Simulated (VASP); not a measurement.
Runs of VASP 6.6.1 on AgCl. The structure is that of space group F-43m (No. 216), or close to it. The cells are those of the table. 

| cell | k mesh | smearing | gap on the mesh (eV) | pressure (GPa) |
| --- | --- | --- | --- | --- |
| a = 4.272 Å, angles 60.0°, 2 atoms | 8 × 8 × 8 | gaussian 0.02 eV | 1.28 | 0.2 |
| a = 4.495 Å, angles 60.0°, 2 atoms | 6 × 6 × 6 | gaussian 0.05 eV | 1.46 | -3.1 |
| a = 4.272 Å, angles 60.0°, 2 atoms | 6 × 6 × 6 | gaussian 0.05 eV | 1.28 | 0.2 |
| a = 4.457 Å, angles 60.0°, 2 atoms | 6 × 6 × 6 | gaussian 0.05 eV | (a) | -2.7 |

Alike in all rows: task single point; level PBE; potentials or basis VASP PAW PBE potentials, release 64 (Ag, Cl); no spin polarisation; cutoff (eV) 500.

Question: Estimate the missing entries.

Answer: (a) 1.43.

Caveats: the cell stands under tension (at least some runs).

A k mesh can miss the band edges, and the runs leave out spin-orbit coupling on Ag.

Timing: 4 timed runs behind this (PBE single point; inputs of 2 atoms) took 11 to 18 s of wall time each, on one MPI rank of AMD EPYC 7R43 (Zen 3). Launch command: `mpirun -np 1 vasp_std > vasp.out`. The hosts were shared, so the times are rough.
